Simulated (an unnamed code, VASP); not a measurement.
**Two plane-wave programs on Ir**

The input POSCAR:

```
Ir
1.0
    0.0000000000      1.9228496764      1.9228496764
    1.9228496764      0.0000000000      1.9228496764
    1.9228496764      1.9228496764      0.0000000000
Ir
1
Direct
    0.0000000000      0.0000000000      0.0000000000
```

File INCAR.step1:

```
  PREC = Accurate
  ENCUT = 620
  ISMEAR = -1
  SIGMA = 0.1
  LREAL = F
  LASPH = T
  NELM = 120
  NBANDS = 14
  GGA = PE
  ALGO = Normal
  EDIFF = 1E-5
  LWAVE = T
  LCHARG = F
  GGA_COMPAT = F
```

INCAR.step2

```
  PREC = Accurate
  ENCUT = 620
  EDIFF = 1E-6
  ISMEAR = -1
  SIGMA = 0.1
  LREAL = F
  LASPH = T
  NELM = 120
  ALGO = Normal
  ISIF = 2
  LWAVE = F
  LCHARG = F
  METAGGA = R2SCAN
  LMIXTAU = T
  NBANDS = 14
  ISTART = 1
  GGA_COMPAT = F
```

File KPOINTS:

```
Automatic mesh
0
Gamma
  20 20 20
```

Input for the unnamed code:

```yaml
crystal:
  lattice:
    - [0.0, 1.9228496764, 1.9228496764]
    - [1.9228496764, 0.0, 1.9228496764]
    - [1.9228496764, 1.9228496764, 0.0]
  atoms:
    - { symbol: Ir, position: [0.0, 0.0, 0.0] }
hamiltonian:
  xc: r2scan
  pseudopotentials:
    kind: paw
    paw:
      Ir: "pseudopotentials/Ir.paw"
basis:
  ecutwfc: 500
  fft_grid_basis: typed
kpoints:
  mp_grid: { grid: [20, 20, 20], shift: [0, 0, 0] }
magnetization:
  spin_polarized: false
scf:
  occupations: { method: fermi_dirac, width: 0.1 }
  lower_state_search: "off"
output:
  stress: true
```

Alike in both runs: task single point; functional r2SCAN; k mesh 20 × 20 × 20; occupations fermi-dirac, width 0.1 eV; no spin polarisation.

|  | VASP | unnamed code |
| --- | --- | --- |
| version | VASP 6.6.1 | unnamed code |
| potentials or method | VASP PAW PBE potentials, release 64 (Ir_sv_GW) | plane waves (500 eV) with PAW, scalar-relativistic |
| plane-wave cutoff (eV) | 620 | 500 |
| valence electrons in the cell | 17 | 17 |

VASP gave:

* pressure (GPa): -1.2

Q: Estimate the unnamed code's values.

A: Pressure (GPa): -0.3.

VASP's potentials were made for PBE, not for r2SCAN.

Neither program's run includes spin-orbit coupling.

Run times:

- unnamed code: 3.6 s of wall time on 2 threads of an Arm Neoverse V1, started by `dft run input.yaml --threads 2 --pin off --max-ram 5120MiB --backend cpu --events-out ev --progress --plain --runs-dir out`.

Each run was timed once on a shared host, so it is rough. A run may also have computed things that aren't shown. The unnamed code was a development build.
